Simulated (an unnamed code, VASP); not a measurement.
## Two plane-wave programs on Sr2V

Contents of INCAR:

```
SYSTEM = Sr2V
PREC     = Accurate       ! precision mode
ENCUT    = 600            ! plane-wave cutoff, eV
EDIFF    = 1E-6           ! SCF threshold, eV
ISMEAR   = 0              ! smearing method
SIGMA    = 0.1            ! smearing width, eV
LREAL    = .False.        ! projectors in reciprocal space
LASPH    = .True.         ! aspherical terms in the spheres
NELM     = 150            ! most SCF steps
ALGO     = Fast           ! electronic algorithm
ISIF     = 3              ! what is computed and relaxed
LWAVE    = .False.        ! write WAVECAR
LCHARG   = .False.        ! write CHGCAR
ISPIN    = 2              ! spin polarisation
MAGMOM   = 0 0 2          ! initial moments
LORBIT   = 11             ! projections on sites
LMAXMIX  = 4              ! l up to which the mixer works
GGA      = PE             ! functional
IBRION   = 2              ! ionic algorithm
NSW      = 90             ! ionic steps
EDIFFG   = -0.04          ! ionic threshold
```

File KPOINTS:

```
Automatic mesh
0
Gamma
  4 4 4
  0 0 0
```

POSCAR

```
Sr2V
1.0
    0.0000000000      3.5827003500      3.5827003500
    3.5827003500      0.0000000000      3.5827003500
    3.5827003500      3.5827003500      0.0000000000
Sr V
2 1
Direct
    0.2500000000      0.2500000000      0.2500000000
    0.7500000000      0.7500000000      0.7500000000
    0.0000000000      0.0000000000      0.0000000000
```

Input for the unnamed code:

```yaml
crystal:
  lattice:
    - [0.0, 3.58270035, 3.58270035]
    - [3.58270035, 0.0, 3.58270035]
    - [3.58270035, 3.58270035, 0.0]
  atoms:
    - { symbol: Sr, position: [0.25, 0.25, 0.25] }
    - { symbol: Sr, position: [0.75, 0.75, 0.75] }
    - { symbol: V, position: [0.0, 0.0, 0.0], spin: 2.0 }
basis:
  ecutwfc: 420
kpoints:
  mp_grid: { grid: [4, 4, 4] }
hamiltonian:
  xc: pbe
scf:
  occupations: { method: gaussian, width: 0.1 }
  lower_state_search: "off"
output:
  forces: true
  stress: true
  eigenvalues: true
  populations: true
magnetization:
  spin_polarized: true
relax:
  adjacent_minimum: "off"
  f_tol: 0.04
  max_steps: 70
  cell: { stress_tol: 0.4 }
```

Change from the starting cell: species swapped into the Mg2Sn type (Fm-3m, No. 225).

Alike in both runs: task relaxation of cell and atoms; functional PBE; k mesh 4 × 4 × 4; occupations gaussian, width 0.1 eV; collinear spin.

|  | VASP | unnamed code |
| --- | --- | --- |
| version | VASP 6.6.1 | unnamed code |
| potentials or method | VASP PAW PBE potentials, release 64 (Sr_sv, V_sv) | scalar-relativistic, plane waves, PAW |
| plane-wave cutoff (eV) | 600 | 420 |
| valence electrons in the cell | 33 | 33 |

|  | VASP | unnamed code | unnamed code less VASP |
| --- | --- | --- | --- |
| gap on the k mesh at the Fermi level, each at its own relaxed structure (eV) | none | none | - |
| net moment per atom (μB) | 1.68 | 1.68 | 0.000 |
| size of the moment on the site where the two differ most (μB) | 3.17 | 3.62 | +0.456 |
| relaxed volume (Å³/atom) | 43.40 | 43.29 | -0.116 |
| relaxed length of the cell vector where the two differ most in proportion (Å) | 5.689 | 5.684 | -0.0051 |

Site moments also hang on the region over which each program counts them. A gap of «none» marks a metal or a gap that the smearing closes.

The k mesh is coarse, so the values compare programs but aren't converged. Noted on VASP's run: the volume moved by over 15 %.

Cost of the runs:

- unnamed code: 17 s of wall time on 1 thread of an Arm Neoverse V2, started by `dft run input.yaml --threads 1 --pin off --max-ram 2560MiB --backend cpu --events-out ev --progress --plain --runs-dir out`.

Each run was timed once on a shared host, so it is rough. The unnamed code's time covers its whole relaxation, of 7 steps. The unnamed code was a development build. These times show the scale of the cost.
